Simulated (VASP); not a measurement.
Input of a VASP 6.6.1 run:

File POSCAR:

```
SiC
1.0
    4.3562899640      0.0000000000      0.0000000000
    0.0000000000     -4.3562899640      0.0000000000
    0.0000000000      0.0000000000     -4.3562899640
Si C
4 4
Direct
    0.0000000000      0.0000000000      0.0000000000
    0.5000000000      0.5000000000      0.0000000000
    0.5000000000      0.0000000000      0.5000000000
    0.0000000000      0.5000000000      0.5000000000
    0.7500000000      0.7500000000      0.7959106262
    0.2500000000      0.2500000000      0.7500000000
    0.2500000000      0.7500000000      0.2500000000
    0.7500000000      0.2500000000      0.2500000000
```

Contents of INCAR.step1:

```
ALGO = Normal
EDIFF = 1E-4
ENCUT = 520
GGA = PE
ISMEAR = 0
LASPH = True
LCHARG = False
LREAL = False
LWAVE = True
NBANDS = 26
NELM = 80
PREC = Accurate
SIGMA = 0.05
```

The input INCAR.step2:

```
ALGO = Normal
EDIFF = 1E-6
ENCUT = 520
ISIF = 2
ISMEAR = 0
ISTART = 1
LASPH = True
LCHARG = True
LELF = True
LMIXTAU = True
LREAL = False
LVHAR = True
LWAVE = False
METAGGA = R2SCAN
NBANDS = 26
NELM = 80
PREC = Accurate
SIGMA = 0.05
```

File KPOINTS:

```
k-points
0
Gamma
  6 6 6
```

Potentials or basis: VASP PAW PBE potentials, release 64 (Si, C).

Command:

```bash
$ cat potpaw_PBE.64/Si/POTCAR potpaw_PBE.64/C/POTCAR > POTCAR
$ cp INCAR.step1 INCAR
$ mpirun -np 1 vasp_std > vasp.out
$ cp INCAR.step2 INCAR
$ mpirun -np 1 vasp_std > vasp.out
```

(1) Predict the band gap on the k mesh.

(2) What does it give for the largest force?

(3) Estimate the pressure.

Answers

(1) 1.46 eV.

(2) 4.674 eV/Å.

(3) 1.4 GPa.

Caveat: the cell differs from its parent crystal (atom 5 (C) moved -0.200 Å along Cartesian [0 0 1]); the PAW data sets were made with another functional, which shifts forces and pressure a little.

The r2SCAN single point behind this (8 atoms in its input) took 1.7 min on one MPI rank of Intel Xeon 6975P-C (Granite Rapids). The host was shared, so the time is rough.
